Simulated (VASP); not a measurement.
CdS: elastic constants with LDA

Crystal: CdS.

```
Cd S
1.0
     0.00000    2.61280    2.61280
     2.61280    0.00000    2.61280
     2.61280    2.61280    0.00000
Cd S
1 1
Cartesian
  0.0000 0.0000 0.0000
  2.6128 2.6128 2.6128
```

| Quantity | Value |
| --- | --- |
| Program | VASP 6.6.1 |
| Task | elastic constants |
| Functional | LDA |
| Potentials or basis | VASP PAW LDA potentials, release 64 (Cd, S) |
| Cutoff | 600 eV |
| k mesh | 16 × 16 × 16 |
| Occupations | fermi-dirac, width 0.08 eV |
| Spin | no spin polarisation |
| Dipole correction | no |
| Ions in elastic constants | relaxed |
| Further INCAR settings | ALGO = Normal; EDIFF = 1e-08; IBRION = 6; POTIM = 0.015; NSW = 1; ISIF = 3 |

| Item | Value |
| --- | --- |
| Elastic constants C11, C12, C44 | 229, 78, 36 GPa |
| Voigt bulk modulus | 129 GPa |
| Highest phonon frequency at Γ, LO-TO splitting left out | 197 cm⁻¹ |

Phonon frequencies in cm⁻¹ (negative: imaginary):
```csv
q point,frequencies
"(0.000, 0.000, 0.000)",0 0 0 197 197 197
```

Elastic tensor in Voigt notation (GPa, in the Cartesian axes of the cell as first typed):
```
229  78  78   0   0   0
 78 229  78   0   0   0
 78  78 229   0   0   0
  0   0   0  36   0   0
  0   0   0   0  36   0
  0   0   0   0   0  36
```

Clamped-ion elastic tensor (GPa):
```
229  78  78   0   0   0
 78 229  78   0   0   0
 78  78 229   0   0   0
  0   0   0  36   0   0
  0   0   0   0  36   0
  0   0   0   0   0  36
```

Wall time 33 min on 1 thread of AMD EPYC 9R45 (Zen 5), on a shared host, peak memory 1 GiB.

Pressure term: the cell is under a pressure of 7.9 GPa, the mean of the first three numbers on the first "in kB" line of OUTCAR. By the convention of its IBRION = 6 tables, VASP leaves the pressure out of the nine constants of the upper-left block (C11, C12, …, C33). The slopes of stress against strain, which give the moduli and decide stability, include it. So 7.9 GPa was added to those nine, and the others, such as C44, are unchanged. That makes C11 229 GPa in place of 222, and the Voigt bulk modulus 129 GPa in place of 121.

Caveat: the cell is under stress, which shifts elastic constants.
